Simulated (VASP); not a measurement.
Here is a VASP 6.6.1 calculation.

File INCAR:

```
SYSTEM = BeH2
PREC = Accurate ; ENCUT = 600
EDIFF = 1E-6 ; ISMEAR = 0
SIGMA = 0.15 ; LREAL = .FALSE.
LASPH = .TRUE. ; NELM = 120
ALGO = Normal ; ISIF = 2
LWAVE = .FALSE. ; LCHARG = .FALSE.
GGA = PE ; NBANDS = 9
GGA_COMPAT = .FALSE.
```

File KPOINTS:

```
regular mesh
0
G
  6 6 4
  0 0 0
```

The input POSCAR:

```
BeH2
1.0
    2.4565723713      0.0000000000      0.0000000000
   -1.2282861857      2.1274540798      0.0000000000
    0.0000000000      0.0000000000      2.9779587831
Be H
1 2
Direct
    0.0000000000      0.0000000000      0.9073498087
    0.3333333333      0.6666666667      0.2225018507
    0.6666666667      0.3333333333      0.2225018507
```

Potentials or basis: VASP PAW PBE potentials, release 64 (Be, H).

Command:

```sh
$ cat potpaw_PBE.64/Be/POTCAR potpaw_PBE.64/H/POTCAR > POTCAR
$ mpirun -np 1 vasp_std > vasp.out
```

(1) Estimate the largest force.

(2) What does it give for the band gap on the k mesh?

(3) What does it give for the pressure?

Answers

(1) 0.056 eV/Å.

(2) zero (band 2 reaches 6.44 eV, above the bottom of band 3 at 4.29 eV).

(3) 0.0 GPa.

Caveat: the k points lie up to 0.53 Å⁻¹ apart.

The PBE single point behind this (3 atoms in its input) took 5.9 s (wall time) on one MPI rank of Intel Xeon 8259CL. The host was shared with other jobs, which can slow a run.
